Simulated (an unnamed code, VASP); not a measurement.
**CaBC: VASP beside the unnamed code**

File INCAR:

```
  PREC = Accurate
  ENCUT = 520
  EDIFF = 1E-6
  ISMEAR = 0
  SIGMA = 0.15
  LREAL = F
  LASPH = T
  NELM = 80
  ALGO = Normal
  ISIF = 2
  LWAVE = F
  LCHARG = F
  GGA = PE
  NBANDS = 26
```

File KPOINTS:

```
regular mesh
0
Gamma
  18 18 6
```

The input POSCAR:

```
CaBC
1.0
    2.8434970813      0.0000000000      0.0000000000
   -1.4217485407      2.5651465708      0.0000000000
    0.0000000000      0.0000000000      8.1933817783
Ca B C
2 2 2
Direct
    0.0000000000      0.0000000000      0.0000000000
    0.0000000000      0.0000000000      0.5000000000
    0.6666666667      0.3333333333      0.2500000000
    0.3333333333      0.6666666667      0.7500000000
    0.6666666667      0.3333333333      0.7500000000
    0.3333333333      0.6666666667      0.2500000000
```

Input for the unnamed code:

```yaml
crystal:
  lattice:
    - [2.8434970813, 0.0, 0.0]
    - [-1.4217485407, 2.5651465708, 0.0]
    - [0.0, 0.0, 8.1933817783]
  atoms:
    - { symbol: Ca, position: [0.0, 0.0, 0.0] }
    - { symbol: Ca, position: [0.0, 0.0, 0.5] }
    - { symbol: B, position: [0.6666666667, 0.3333333333, 0.25] }
    - { symbol: B, position: [0.3333333333, 0.6666666667, 0.75] }
    - { symbol: C, position: [0.6666666667, 0.3333333333, 0.75] }
    - { symbol: C, position: [0.3333333333, 0.6666666667, 0.25] }
basis:
  ecutwfc: 420
kpoints:
  mp_grid: { grid: [18, 18, 6] }
hamiltonian:
  xc: pbe
scf:
  occupations: { method: gaussian, width: 0.15 }
output:
  forces: true
  stress: true
  eigenvalues: true
```

Change from the starting cell: strain -0.0400 x Voigt [1, 0, 0, 0, 0, 0], atoms carried along.

Alike in both runs: task single point; functional PBE; k mesh 18 × 18 × 6; occupations gaussian, width 0.15 eV; no spin polarisation.

```csv
,VASP,unnamed code
version,VASP 6.6.1,unnamed code
potentials or method,"VASP PAW PBE potentials, release 64 (Ca_sv, B, C)","scalar-relativistic, plane waves, PAW"
plane-wave cutoff (eV),520,420
valence electrons in the cell,34,34
```

VASP gave:

| Quantity | Value |
| --- | --- |
| gap on the k mesh at the Fermi level (eV) | none |
| pressure (GPa) | 8.2 |
| traceless stress, the component that is largest in VASP (GPa) | 11.30 |
| rms of the force components (eV/Å) | 0.045 |

Task: What did the unnamed code give for the same quantities?

Result: gap on the k mesh at the Fermi level (eV): none; pressure (GPa): 7.6; traceless stress, the component that is largest in VASP (GPa): 11.38; rms of the force components (eV/Å): 0.046.

Atom by atom the forces differ by 0.001 eV/Å (rms over components). A gap of «none» marks a metal or a gap that the smearing closes.

Time and hardware:

- unnamed code: 50 s of wall time on 1 thread of an Arm Neoverse N1, started by `dft run input.yaml --threads 1 --pin off --max-ram 2560MiB --backend cpu --events-out ev --progress --plain --runs-dir out`.

Each run was timed once on a shared host, so it is rough. A time includes anything else that the run computed. The unnamed code was a development build. These times show the scale of the cost.
